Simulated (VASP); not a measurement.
# CsI (Fm-3m) in VASP: further runs

Runs on CsI. Level: PBEsol. Tasks: single point.

Everything below comes from runs of VASP 6.6.1. Logs are shortened: lines on timing, memory, paths and dates and some standing lists are left out, and cuts for length are marked.

### 1 The cell of the first run

The structure is cubic, space group Fm-3m (No. 225). Conventional cell: a = 6.331 Å, b = 6.331 Å, c = 6.331 Å, α = 90.00°, β = 90.00°, γ = 90.00°. Cs (site symmetry m-3m) has 6 I at 3.17 Å within 4.2 Å. Within 4.2 Å of I (site symmetry m-3m) lie 6 Cs at 3.17 Å.

### 2 Single point, PBEsol

Input file INCAR:

```
SYSTEM = CsI
PREC = Accurate ; ENCUT = 500
EDIFF = 1E-6 ; ISMEAR = 0
SIGMA = 0.02 ; LREAL = .False.
LASPH = .True. ; NELM = 120
ALGO = Normal ; ISIF = 2
LWAVE = .False. ; LCHARG = .False.
GGA = PS ; NBANDS = 15
GGA_COMPAT = .False.
```

Input file KPOINTS:

```
regular mesh
0
Gamma
  6 6 6
  0 0 0
```

Input file POSCAR:

```
CsI
1.0
    0.0000000000      3.1655774416      3.1655774416
    3.1655774416      0.0000000000      3.1655774416
    3.1655774416      3.1655774416      0.0000000000
Cs I
1 1
Direct
    0.0000000000      0.0000000000      0.0000000000
    0.5000000000      0.5000000000      0.5000000000
```

Potentials or basis: VASP PAW PBE potentials, release 64 (Cs_sv, I).

Launch:

```console
cat potpaw_PBE.64/Cs_sv/POTCAR potpaw_PBE.64/I/POTCAR > POTCAR
mpirun -np 1 vasp_std > vasp.out
```

OUTCAR:

```text
SYSTEM = CsI
   PREC = Accurate
   ENCUT = 500
   EDIFF = 1E-6
   ISMEAR = 0
   LREAL = .False.
   LASPH = .True.
   NELM = 120
   ISIF = 2
   GGA = PS

 ion  position               nearest neighbor table
   1  0.000  0.000  0.000-   2 3.17   2 3.17   2 3.17   2 3.17   2 3.17   2 3.17
   2  0.500  0.500  0.500-   1 3.17   1 3.17   1 3.17   1 3.17   1 3.17   1 3.17

  LATTYP: Found a face centered cubic cell.
 ALAT       =     6.3311548832

  Lattice vectors:

 A1 = (   0.0000000000,   3.1655774416,   3.1655774416)
 A2 = (   3.1655774416,   0.0000000000,   3.1655774416)
 A3 = (   3.1655774416,   3.1655774416,   0.0000000000)

Analysis of symmetry for initial positions (statically):
=====================================================================
 Subroutine PRICEL returns:
 Original cell was already a primitive cell.

 Routine SETGRP: Setting up the symmetry group for a
 face centered cubic supercell.

 Subroutine GETGRP returns: Found 48 space group operations
 (whereof 48 operations were pure point group operations)
 out of a pool of 48 trial point group operations.

The static configuration has the point symmetry O_h .

Analysis of symmetry for dynamics (positions and initial velocities):
=====================================================================
 Subroutine PRICEL returns:
 Original cell was already a primitive cell.

 Routine SETGRP: Setting up the symmetry group for a
 face centered cubic supercell.

 Subroutine GETGRP returns: Found 48 space group operations
 (whereof 48 operations were pure point group operations)
 out of a pool of 48 trial point group operations.

The dynamic configuration has the point symmetry O_h .

 Subroutine INISYM returns: Found 48 space group operations
 (whereof 48 operations are pure point group operations),
 and found     1 'primitive' translations

----------------------------------------------------------------------------------------

                                     Primitive cell

  volume of cell :      63.4437

  direct lattice vectors                    reciprocal lattice vectors
     0.000000000  3.165577442  3.165577442    -0.157949066  0.157949066  0.157949066
     3.165577442  0.000000000  3.165577442     0.157949066 -0.157949066  0.157949066
     3.165577442  3.165577442  0.000000000     0.157949066  0.157949066 -0.157949066

  length of vectors
     4.476802551  4.476802551  4.476802551     0.273575807  0.273575807  0.273575807

  position of ions in fractional coordinates (direct lattice)
     0.000000000  0.000000000  0.000000000
     0.500000000  0.500000000  0.500000000

  ion indices of the primitive-cell ions
[... 79 lines left out ...]
   EMIN   =  10.00;   EMAX   =-10.00  energy-range for DOS
   EFERMI =   0.00;   METHOD = LEGACY
   ISMEAR =     0;   SIGMA  =   0.02  broadening in eV -4-tet -1-fermi 0-gaus
   EFERMI_NEDOS =   21; number of points for ismear=-14 and -15
   IALGO  =     38    algorithm
   IMIX   =      4    mixing-type and parameters
     AMIX     =   0.40;   BMIX     =  1.00
     AMIX_MAG =   1.60;   BMIX_MAG =  1.00
  volume/ion in A,a.u.               =      31.72       214.07
  Fermi-wavevector in a.u.,A,eV,Ry     =   1.034313  1.954568 14.555552  1.069803
  Thomas-Fermi vector in A             =   2.168602
   LORBIT       =      0    0 simple, 1 ext, 2 COOP (PROOUT), +10 PAW based schemes
   GGA     = PS    functional components
   LHFCALC =     F    Hartree Fock is set to
   AEXX    =    0.0000 exact exchange contribution
   IVDW    =     0    specifies the selected vdW correction
   LEPSILON=     F    determine dielectric tensor
   LRPA    =     F    only Hartree local field effects (RPA)
 non-spin polarized calculation
 Gauss-broadening in eV      SIGMA  =   0.02
  energy-cutoff  :      500.00
  volume of cell :       63.44
 maximum number of plane-waves:      1639
 NGX is ok and might be reduce to    36
   NGX = 17   NGY = 17   NGZ = 17

 number of electron      15.9999999 magnetization

 Free energy of the ion-electron system (eV)
  ---------------------------------------------------
  ext. energy  EPLUGINS =         0.00000000
  ---------------------------------------------------
  free energy    TOTEN  =        -3.61991257 eV

  energy without entropy =       -3.61991257  energy(sigma->0) =       -3.61991257

 E-fermi :   4.2921     XC(G=0):  -9.6675

 val. band max:        4.1368106111   @ k =   0.5000   0.5000   0.0000
 cond. band min:       6.0569047321   @ k =   0.5000   0.5000   0.0000
 fundamental gap:      1.9200941211
 Fermi energy:         4.2921178655

 k-point     1 :       0.0000    0.0000    0.0000
  band No.  band energies     occupation
      1     -16.1459      2.00000
      2      -7.5570      2.00000
      3      -2.9467      2.00000
      4      -2.9467      2.00000
      5      -2.9467      2.00000
      6       3.5532      2.00000
      7       3.5532      2.00000
      8       3.5532      2.00000
      9       8.1784      0.00000
     10       8.1784      0.00000
     11       8.1784      0.00000
     12       9.0033      0.00000
     13       9.3872      0.00000
     14       9.3872      0.00000
[... 257 lines left out ...]
      2      -7.9333      2.00000
      3      -4.2198      2.00000
      4      -3.7975      2.00000
      5      -2.8230      2.00000
      6       2.4589      2.00000
      7       3.8162      2.00000
      8       3.9803      2.00000
      9       7.3188      0.00000
     10      10.2047      0.00000
     11      11.5299      0.00000
     12      12.5067      0.00000
     13      13.6248      0.00000
     14      14.0180      0.00000
     15      14.9982      0.00000

------------------------ aborting loop because EDIFF is reached ----------------------------------------

  FORCE on cell =-STRESS in cart. coord.  units (eV):
  Direction    XX          YY          ZZ          XY          YZ          ZX
  --------------------------------------------------------------------------------------
  -------------------------------------------------------------------------------------
  Total       10.0195752     10.0195752     10.0195752      0.0000000      0.0000000      0.0000000
  in kB      253.0294493    253.0294493    253.0294493      0.0000000      0.0000000      0.0000000
  external PRESSURE =     253.0294493 kB  Pullay stress =       0.0000000 kB

 VOLUME and BASIS-vectors are now :
 -----------------------------------------------------------------------------
  energy-cutoff  :      500.00
  volume of cell :       63.44
      direct lattice vectors                 reciprocal lattice vectors
     0.000000000  3.165577442  3.165577442    -0.157949066  0.157949066  0.157949066
     3.165577442  0.000000000  3.165577442     0.157949066 -0.157949066  0.157949066
     3.165577442  3.165577442  0.000000000     0.157949066  0.157949066 -0.157949066

 POSITION                                       TOTAL-FORCE (eV/Angst)
 -----------------------------------------------------------------------------------
      0.00000      0.00000      0.00000         0.000000     -0.000000      0.000000
      3.16558      3.16558      3.16558        -0.000000      0.000000     -0.000000
 -----------------------------------------------------------------------------------
    total drift:                                0.000000      0.000000      0.000000

  FREE ENERGIE OF THE ION-ELECTRON SYSTEM (eV)
  ---------------------------------------------------
  free  energy   TOTEN  =        -3.6199125655 eV

  energy  without entropy=       -3.6199125655  energy(sigma->0) =       -3.61991257
```

Wall time 10 s (1 thread of Intel Xeon 6975P-C (Granite Rapids), shared host); peak memory 0.2 GiB.

What came out:

* Free energy: -3.6199 eV
* Pressure: 25.3 GPa
* Band gap on the k mesh: 1.92 eV, direct

Levels at points of the mesh, in eV from the valence-band top:
| k point | band 6 | band 7 | band 8 | band 9 | band 10 | band 11 |
| --- | --- | --- | --- | --- | --- | --- |
| (0.00, 0.00, 0.00) | -0.58 | -0.58 | -0.58 | 4.04 | 4.04 | 4.04 |
| (0.50, 0.00, 0.00) | -2.90 | -2.17 | -2.17 | 5.88 | 6.69 | 7.53 |
| (0.50, 0.50, 0.00) | -0.24 | -0.24 | 0.00 | 1.92 | 6.78 | 7.54 |

Caveat: the PAW data sets were made with another functional, which shifts forces and pressure a little; spin-orbit coupling is left out, which moves the levels of the heavy elements.

### 3 Single point, PBEsol

Input file INCAR:

```
ALGO = Normal
EDIFF = 1E-6
ENCUT = 500
GGA = PS
GGA_COMPAT = F
ISIF = 2
ISMEAR = 0
LASPH = T
LCHARG = F
LREAL = F
LWAVE = F
NBANDS = 15
NELM = 120
PREC = Accurate
SIGMA = 0.02
```

Input file KPOINTS:

```
k-points
0
Gamma
  6 6 6
```

POSCAR is that of step 2.

Potentials or basis: VASP PAW PBE potentials, release 64 (Cs_sv, I).

Launch:

```console
cat potpaw_PBE.64/Cs_sv/POTCAR potpaw_PBE.64/I/POTCAR > POTCAR
mpirun -np 1 vasp_std > vasp.out
```

It took 11 s on 1 thread of Intel Xeon 6975P-C (Granite Rapids), shared host; peak memory 0.19 GiB.

It converged, with:

```
Free energy            : -3.6199 eV
Pressure               : 25.3 GPa
Band gap on the k mesh : 1.92 eV, direct
```

Levels at points of the mesh, in eV from the valence-band top:
| k point | band 4 | band 5 | band 6 | band 7 | band 8 | band 9 | band 10 | band 11 | band 12 | band 13 |
| --- | --- | --- | --- | --- | --- | --- | --- | --- | --- | --- |
| (0.00, 0.00, 0.00) | -7.08 | -7.08 | -0.58 | -0.58 | -0.58 | 4.04 | 4.04 | 4.04 | 4.87 | 5.25 |
| (0.50, 0.00, 0.00) | -7.01 | -6.22 | -2.90 | -2.17 | -2.17 | 5.88 | 6.69 | 7.53 | 7.53 | 8.55 |
| (0.50, 0.50, 0.00) | -7.70 | -7.70 | -0.24 | -0.24 | 0.00 | 1.92 | 6.78 | 7.54 | 9.06 | 9.40 |

Caveat: the PAW data sets were made with another functional, which shifts forces and pressure a little; spin-orbit coupling is left out, which moves the levels of the heavy elements. As with any semilocal functional, this PBEsol gap is likely too small.

### 4 Single point, PBEsol

This run uses another cell than the first one, of 37.14 Å³/atom, 1.171 times its volume.

Input file INCAR:

```
  PREC = Accurate
  ENCUT = 500
  EDIFF = 1E-6
  ISMEAR = 0
  SIGMA = 0.02
  LREAL = False
  LASPH = True
  NELM = 120
  ALGO = Normal
  ISIF = 2
  LWAVE = False
  LCHARG = False
  GGA = PS
  NBANDS = 15
  GGA_COMPAT = False
```

Input file KPOINTS:

```
Automatic mesh
0
Gamma
  6 6 6
```

Input file POSCAR:

```
CsI
1.0
    0.0000000000      3.3364304986      3.3364304986
    3.3364304986      0.0000000000      3.3364304986
    3.3364304986      3.3364304986      0.0000000000
Cs I
1 1
Direct
    0.0000000000      0.0000000000      0.0000000000
    0.5000000000      0.5000000000      0.5000000000
```

Launch:

```console
cat potpaw_PBE.64/Cs_sv/POTCAR potpaw_PBE.64/I/POTCAR > POTCAR
mpirun -np 1 vasp_std > vasp.out
```

Wall time 12 s (1 thread of Intel Xeon 6975P-C (Granite Rapids), shared host); peak memory 0.2 GiB.

Results (log left out):

| Quantity | Value |
| --- | --- |
| Free energy | -4.8341 eV |
| Pressure | 12.1 GPa |
| Band gap on the k mesh | 3.08 eV, direct |

Levels at points of the mesh, in eV from the valence-band top:
| k point | band 6 | band 7 | band 8 | band 9 | band 10 | band 11 |
| --- | --- | --- | --- | --- | --- | --- |
| (0.00, 0.00, 0.00) | -0.13 | -0.13 | -0.13 | 4.78 | 4.93 | 4.93 |
| (0.50, 0.00, 0.00) | -1.95 | -1.24 | -1.24 | 6.24 | 6.97 | 7.90 |
| (0.50, 0.50, 0.00) | -0.01 | -0.01 | 0.00 | 3.08 | 7.21 | 7.27 |

Caveat: the PAW data sets were made with another functional, which shifts forces and pressure a little; spin-orbit coupling is left out, which moves the levels of the heavy elements. PBEsol gaps usually lie below the measured ones, often by a third to a half.

(Part 1 of 2 ends here.)
